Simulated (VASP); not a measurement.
# AgI in VASP: notebook, part 2 of 2

VASP 6.6.1.

## (3) Single point, PBE

This run uses another cell than the first one.

INCAR reads:

```
PREC = Accurate
ENCUT = 520
EDIFF = 1E-7
ISMEAR = 0
SIGMA = 0.02
LREAL = False
LASPH = True
NELM = 100
ALGO = Fast
ISIF = 2
LWAVE = False
LCHARG = False
LDIPOL = True
IDIPOL = 3
DIPOL = 0.5 0.5 0.299
GGA = PE
NBANDS = 26
```

KPOINTS reads:

```
regular mesh
0
Gamma
  6 6 1
```

POSCAR reads:

```
AgI
1.0
    4.5345895331      0.0000000000      0.0000000000
    0.0000000000      4.5345895331      0.0000000000
    0.0000000000      0.0000000000     30.0816378400
Ag I
2 2
Direct
    0.5000000000      0.5000000000      0.2991858371
    0.0000000000      0.0000000000      0.2991858371
    0.0000000000      0.5000000000      0.3601947808
    0.5000000000      0.0000000000      0.2381768935
```

Potentials or basis: VASP PAW PBE potentials, release 64 (Ag, I).

Run with:

```
cat potpaw_PBE.64/Ag/POTCAR potpaw_PBE.64/I/POTCAR > POTCAR
mpirun -np 1 vasp_std > vasp.out
```

OUTCAR:

```text
PREC = Accurate
   ENCUT = 520
   EDIFF = 1E-7
   ISMEAR = 0
   LREAL = False
   LASPH = True
   NELM = 100
   ISIF = 2
   GGA = PE

 ion  position               nearest neighbor table
   1  0.500  0.500  0.299-   4 2.92   4 2.92   3 2.92   3 2.92   2 3.21   2 3.21   2 3.21   2 3.21

   2  0.000  0.000  0.299-   4 2.92   4 2.92   3 2.92   3 2.92   1 3.21   1 3.21   1 3.21   1 3.21

   3  0.000  0.500  0.360-   1 2.92   2 2.92   2 2.92   1 2.92
   4  0.500  0.000  0.238-   1 2.92   2 2.92   1 2.92   2 2.92

  LATTYP: Found a simple tetragonal cell.
 ALAT       =     4.5345895331
 C/A-ratio  =     6.6338171560

  Lattice vectors:

 A1 = (   4.5345895331,   0.0000000000,   0.0000000000)
 A2 = (   0.0000000000,   4.5345895331,   0.0000000000)
 A3 = (   0.0000000000,   0.0000000000,  30.0816378400)

Analysis of symmetry for initial positions (statically):
=====================================================================
 Subroutine PRICEL returns:
 Original cell was already a primitive cell.

 Routine SETGRP: Setting up the symmetry group for a
 simple tetragonal supercell.

 Subroutine GETGRP returns: Found 16 space group operations
 (whereof  4 operations were pure point group operations)
 out of a pool of 16 trial point group operations.

The static configuration has the point symmetry C_2v.
 The point group associated with its full space group is D_4h.

Analysis of symmetry for dynamics (positions and initial velocities):
=====================================================================
 Subroutine PRICEL returns:
 Original cell was already a primitive cell.

 Routine SETGRP: Setting up the symmetry group for a
 simple tetragonal supercell.

 Subroutine GETGRP returns: Found 16 space group operations
 (whereof  4 operations were pure point group operations)
 out of a pool of 16 trial point group operations.

The dynamic configuration has the point symmetry C_2v.
 The point group associated with its full space group is D_4h.

 Subroutine INISYM returns: Found 16 space group operations
 (whereof  4 operations are pure point group operations),
 and found     1 'primitive' translations

----------------------------------------------------------------------------------------

                                     Primitive cell

  volume of cell :     618.5537

  direct lattice vectors                    reciprocal lattice vectors
     4.534589533  0.000000000  0.000000000     0.220527127  0.000000000  0.000000000
     0.000000000  4.534589533  0.000000000     0.000000000  0.220527127  0.000000000
     0.000000000  0.000000000 30.081637840     0.000000000  0.000000000  0.033242871

  length of vectors
     4.534589533  4.534589533 30.081637840     0.220527127  0.220527127  0.033242871

  position of ions in fractional coordinates (direct lattice)
     0.500000000  0.500000000  0.299185837
     0.000000000  0.000000000  0.299185837
     0.000000000  0.500000000  0.360194781
     0.500000000  0.000000000  0.238176893

  ion indices of the primitive-cell ions
   primitive index   ion index
                 1           1
                 2           2
                 3           3
                 4           4

[... 35 lines left out ...]
  0.333333  0.333333  0.000000      4.000000
  0.500000  0.333333  0.000000      4.000000
  0.500000  0.500000  0.000000      1.000000
   k-points           NKPTS =     10   k-points in BZ     NKDIM =     10   number of bands    NBANDS=     26
   number of dos      NEDOS =    301   number of ions     NIONS =      4
   total plane-waves  NPLWV = 290304
   dimension x,y,z NGX =    36 NGY =   36 NGZ =  224
   dimension x,y,z NGXF=    72 NGYF=   72 NGZF=  448
   ions per type =               2   2
   NGX,Y,Z   is equivalent  to a cutoff of  13.20, 13.20, 12.38 a.u.
   NGXF,Y,Z  is equivalent  to a cutoff of  26.40, 26.40, 24.76 a.u.
 SYSTEM =  unknown system
   PREC   = accura    normal or accurate (medium, high low for compatibility)
   ISTART =      0    job   : 0-new  1-cont  2-samecut
   ICHARG =      2    charge: 1-file 2-atom 10-const
   ISPIN  =      1    spin polarized calculation?
   LNONCOLLINEAR =      F non collinear calculations
   LSORBIT =      F    spin-orbit coupling
   LASPH  =      T    aspherical Exc in radial PAW
   ENCUT  =  520.0 eV  38.22 Ry    6.18 a.u.   8.43  8.43 55.93*2*pi/ulx,y,z
   NELM   =    100;   NELMIN=  2; NELMDL= -5     # of ELM steps
   EDIFF  = 0.1E-06   stopping-criterion for ELM
   LREAL  =      F    real-space projection
   EDIFFG = 0.1E-05   stopping-criterion for IOM
   NSW    =      0    number of steps for IOM
   IBRION =     -1    ionic relax: 0-MD 1-quasi-New 2-CG
   NFREE  =      0    steps in history (QN), initial steepest desc. (CG)
   ISIF   =      2    stress and relaxation
   ISYM   =      2    0-nonsym 1-usesym 2-fastsym
   POTIM  = 0.5000    time-step for ionic-motion
   TEBEG  =    0.0;   TEEND  =   0.0 temperature during run
   PSTRESS=    0.0 pullay stress
   NELECT =      36.0000    total number of electrons
   NUPDOWN=      -1.0000    fix difference up-down
   EMIN   =  10.00;   EMAX   =-10.00  energy-range for DOS
   EFERMI =   0.00;   METHOD = LEGACY
   ISMEAR =     0;   SIGMA  =   0.02  broadening in eV -4-tet -1-fermi 0-gaus
   EFERMI_NEDOS =   21; number of points for ismear=-14 and -15
   IALGO  =     68    algorithm
   IMIX   =      4    mixing-type and parameters
     AMIX     =   0.40;   BMIX     =  1.00
     AMIX_MAG =   1.60;   BMIX_MAG =  1.00
  volume/ion in A,a.u.               =     154.64      1043.55
  Fermi-wavevector in a.u.,A,eV,Ry     =   0.634429  1.198897  5.476351  0.402500
  Thomas-Fermi vector in A             =   1.698422
   LORBIT       =      0    0 simple, 1 ext, 2 COOP (PROOUT), +10 PAW based schemes
   GGA     = PE    functional components
   LHFCALC =     F    Hartree Fock is set to
   AEXX    =    0.0000 exact exchange contribution
   IVDW    =     0    specifies the selected vdW correction
   LEPSILON=     F    determine dielectric tensor
   LRPA    =     F    only Hartree local field effects (RPA)
 non-spin polarized calculation
 RMM-DIIS sequential band-by-band and
 Gauss-broadening in eV      SIGMA  =   0.02
  energy-cutoff  :      520.00
  volume of cell :      618.55
 maximum number of plane-waves:     16709
 NGX is ok and might be reduce to    36
   NGX = 17   NGY = 17   NGZ =111

 dipolmoment           0.000000      0.000000     -0.000003 electrons x Angstroem

 number of electron      35.9999991 magnetization

 dipolmoment           0.000000      0.000000      0.000001 electrons x Angstroem

 Free energy of the ion-electron system (eV)
  ---------------------------------------------------
  ext. energy  EPLUGINS =         0.00000000
  ---------------------------------------------------
  free energy    TOTEN  =        -9.48501246 eV

  energy without entropy =       -9.48501246  energy(sigma->0) =       -9.48501246

 E-fermi :  -3.7904     XC(G=0):  -2.1903

 val. band max:       -3.8757120882   @ k =   0.0000   0.0000   0.0000
 cond. band min:      -1.6974234157   @ k =   0.0000   0.0000   0.0000
 fundamental gap:      2.1782886725
 Fermi energy:        -3.7903826556

 k-point     1 :       0.0000    0.0000    0.0000
  band No.  band energies     occupation
      1     -16.0390      2.00000
      2     -15.8360      2.00000
      3      -8.1078      2.00000
      4      -7.9355      2.00000
      5      -7.7122      2.00000
      6      -7.7122      2.00000
[... 279 lines left out ...]
     25       3.6955      0.00000
     26       3.6955      0.00000

------------------------ aborting loop because EDIFF is reached ----------------------------------------

 vacuum level on the upper side and lower side of the slab       (xc-potential included)        -0.010        -0.011

  FORCE on cell =-STRESS in cart. coord.  units (eV):
  Direction    XX          YY          ZZ          XY          YZ          ZX
  --------------------------------------------------------------------------------------
  -------------------------------------------------------------------------------------
  Total       -0.0855663     -0.0855663     -0.0725120      0.0000000     -0.0000000      0.0000000
  in kB       -0.2216339     -0.2216339     -0.1878205      0.0000000     -0.0000000      0.0000000
  external PRESSURE =      -0.2103627 kB  Pullay stress =       0.0000000 kB

 VOLUME and BASIS-vectors are now :
 -----------------------------------------------------------------------------
  energy-cutoff  :      520.00
  volume of cell :      618.55
      direct lattice vectors                 reciprocal lattice vectors
     4.534589533  0.000000000  0.000000000     0.220527127  0.000000000  0.000000000
     0.000000000  4.534589533  0.000000000     0.000000000  0.220527127  0.000000000
     0.000000000  0.000000000 30.081637840     0.000000000  0.000000000  0.033242871

 POSITION                                       TOTAL-FORCE (eV/Angst)
 -----------------------------------------------------------------------------------
      2.26729      2.26729      9.00000         0.000000      0.000000      0.000000
      0.00000      0.00000      9.00000        -0.000000     -0.000000     -0.000000
      0.00000      2.26729     10.83525         0.000000     -0.000000     -0.014632
      2.26729      0.00000      7.16475         0.000000     -0.000000      0.014632
 -----------------------------------------------------------------------------------
    total drift:                                0.000000      0.000000     -0.000013

  FREE ENERGIE OF THE ION-ELECTRON SYSTEM (eV)
  ---------------------------------------------------
  free  energy   TOTEN  =        -9.4850124612 eV

  energy  without entropy=       -9.4850124612  energy(sigma->0) =       -9.48501246

 vacuum level on the upper side and lower side of the slab         1.862         1.862
```

OSZICAR:

```text
N       E                     dE             d eps       ncg     rms          rms(c)
DAV:   1     0.264880385143E+03    0.26488E+03   -0.10796E+04   520   0.960E+02
DAV:   2     0.172408329650E+02   -0.24764E+03   -0.23501E+03   808   0.179E+02
DAV:   3    -0.901733980656E+01   -0.26258E+02   -0.25944E+02   582   0.637E+01
[... 16 lines left out ...]
RMM:  20    -0.948501090347E+01   -0.74378E-06   -0.23673E-08   368   0.481E-04    0.121E-04
RMM:  21    -0.948501187379E+01   -0.97032E-06   -0.20875E-08   361   0.467E-04    0.173E-04
RMM:  22    -0.948501210792E+01   -0.23412E-06   -0.24279E-09   275   0.336E-04    0.320E-05
RMM:  23    -0.948501237845E+01   -0.27054E-06   -0.23572E-09   290   0.344E-04    0.179E-05
RMM:  24    -0.948501246119E+01   -0.82739E-07   -0.14537E-09   269   0.332E-04
   1 F= -.94850125E+01 E0= -.94850125E+01  d E =-.779504E-11
```

stdout:

```text
POSCAR found type information on POSCAR AgI
 POSCAR found :  2 types and       4 ions
 scaLAPACK will be used
 LDA part: xc-table for (Slater+PW92), standard interpolation
 POSCAR, INCAR and KPOINTS ok, starting setup
 FFT: planning ... GRIDC
 FFT: planning ... GRID_SOFT
 FFT: planning ... GRID
 WAVECAR not read
 entering main loop
```

Wall time 3.5 min (1 thread of Intel Xeon Platinum 8488C (Sapphire Rapids), shared host); peak memory 0.64 GiB.

Results:

```yaml
Free_energy: -9.4850 eV
Largest_force: 0.015 eV/Å
Band_gap_on_the_k_mesh: 2.18 eV
```

Forces on the atoms (eV/Å):
```
Ag   0.000  0.000  0.000
Ag   0.000  0.000  0.000
I    0.000  0.000 -0.015
I    0.000  0.000  0.015
```

Caveat: spin-orbit coupling is left out, which moves the levels of the heavy elements.
